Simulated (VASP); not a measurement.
Wanted: the native input for a VASP 6.6.1 run.

- Task: equation of state
- Functional: PBE
- Dispersion: TS
- Potentials or basis: VASP PAW PBE potentials, release 64 (Co, Fe)
- Cutoff: 710 eV
- k mesh: 18 × 18 × 18
- Occupations: gaussian, width 0.04 eV
- Spin: collinear spin, ferromagnetic start
- Starting moments: [2.0, 3.0] μB
- Tolerance level: standard
- Purpose: equation of state
- Eos scales: [0.91, 0.94, 0.97, 1.0, 1.03, 1.06, 1.09]
- Further INCAR settings: ALGO = Normal; EDIFF = 1e-07; NSW = 0

The structure of FeCo lies in POSCAR.step2:

```
FeCo
1.0
    2.7986775126      0.0000000000      0.0000000000
    0.0000000000      2.7986775126      0.0000000000
    0.0000000000      0.0000000000      2.7986775126
Co Fe
1 1
Direct
    0.0000000000      0.0000000000      0.0000000000
    0.5000000000      0.5000000000      0.5000000000
```

The structure of FeCo lies in POSCAR.step3:

```
FeCo
1.0
    2.8281394410      0.0000000000      0.0000000000
    0.0000000000      2.8281394410      0.0000000000
    0.0000000000      0.0000000000      2.8281394410
Co Fe
1 1
Direct
    0.0000000000      0.0000000000      0.0000000000
    0.5000000000      0.5000000000      0.5000000000
```

The structure of FeCo lies in POSCAR.step4:

```
FeCo
1.0
    2.8570000000      0.0000000000      0.0000000000
    0.0000000000      2.8570000000      0.0000000000
    0.0000000000      0.0000000000      2.8570000000
Co Fe
1 1
Direct
    0.0000000000      0.0000000000      0.0000000000
    0.5000000000      0.5000000000      0.5000000000
```

The structure of FeCo lies in POSCAR.step5:

```
FeCo
1.0
    2.8852889685      0.0000000000      0.0000000000
    0.0000000000      2.8852889685      0.0000000000
    0.0000000000      0.0000000000      2.8852889685
Co Fe
1 1
Direct
    0.0000000000      0.0000000000      0.0000000000
    0.5000000000      0.5000000000      0.5000000000
```

The structure of FeCo lies in POSCAR.step6:

```
FeCo
1.0
    2.9130338337      0.0000000000      0.0000000000
    0.0000000000      2.9130338337      0.0000000000
    0.0000000000      0.0000000000      2.9130338337
Co Fe
1 1
Direct
    0.0000000000      0.0000000000      0.0000000000
    0.5000000000      0.5000000000      0.5000000000
```

The structure of FeCo lies in POSCAR.step7:

```
FeCo
1.0
    2.9402600270      0.0000000000      0.0000000000
    0.0000000000      2.9402600270      0.0000000000
    0.0000000000      0.0000000000      2.9402600270
Co Fe
1 1
Direct
    0.0000000000      0.0000000000      0.0000000000
    0.5000000000      0.5000000000      0.5000000000
```

One way to write it, as run:

POSCAR.step1

```
FeCo
1.0
    2.7685818735      0.0000000000      0.0000000000
    0.0000000000      2.7685818735      0.0000000000
    0.0000000000      0.0000000000      2.7685818735
Co Fe
1 1
Direct
    0.0000000000      0.0000000000      0.0000000000
    0.5000000000      0.5000000000      0.5000000000
```

INCAR

```
ALGO = Normal
EDIFF = 1E-7
ENCUT = 710
GGA = PE
GGA_COMPAT = F
ISIF = 2
ISMEAR = 0
ISPIN = 2
IVDW = 2
KPAR = 4
LASPH = T
LCHARG = F
LMAXMIX = 4
LORBIT = 11
LREAL = F
LWAVE = F
MAGMOM = 2 3
NELM = 200
NSW = 0
PREC = Accurate
SIGMA = 0.04
```

KPOINTS

```
Automatic mesh
0
Gamma
  18 18 18
  0 0 0
```

Potentials or basis: VASP PAW PBE potentials, release 64 (Co, Fe).

Launch:

```console
$ cat potpaw_PBE.64/Co/POTCAR potpaw_PBE.64/Fe/POTCAR > POTCAR
$ cp POSCAR.step1 POSCAR
$ mpirun -np 4 vasp_std > vasp.out
$ cp POSCAR.step2 POSCAR
$ mpirun -np 4 vasp_std > vasp.out
$ cp POSCAR.step3 POSCAR
$ mpirun -np 4 vasp_std > vasp.out
$ cp POSCAR.step4 POSCAR
$ mpirun -np 4 vasp_std > vasp.out
$ cp POSCAR.step5 POSCAR
$ mpirun -np 4 vasp_std > vasp.out
$ cp POSCAR.step6 POSCAR
$ mpirun -np 4 vasp_std > vasp.out
$ cp POSCAR.step7 POSCAR
$ mpirun -np 4 vasp_std > vasp.out
```

Results of the run:

```
Equilibrium volume                      : 10.86 Å³/atom
Bulk modulus                            : 232 GPa
Pressure derivative of the bulk modulus : 4.9 (rough: it moves with the points fitted)
```

Run time: 4.7 min on 4 MPI ranks on Intel(R) Xeon(R) Platinum 8488C (Sapphire Rapids), on a shared host, peak memory 0.35 GiB a rank.
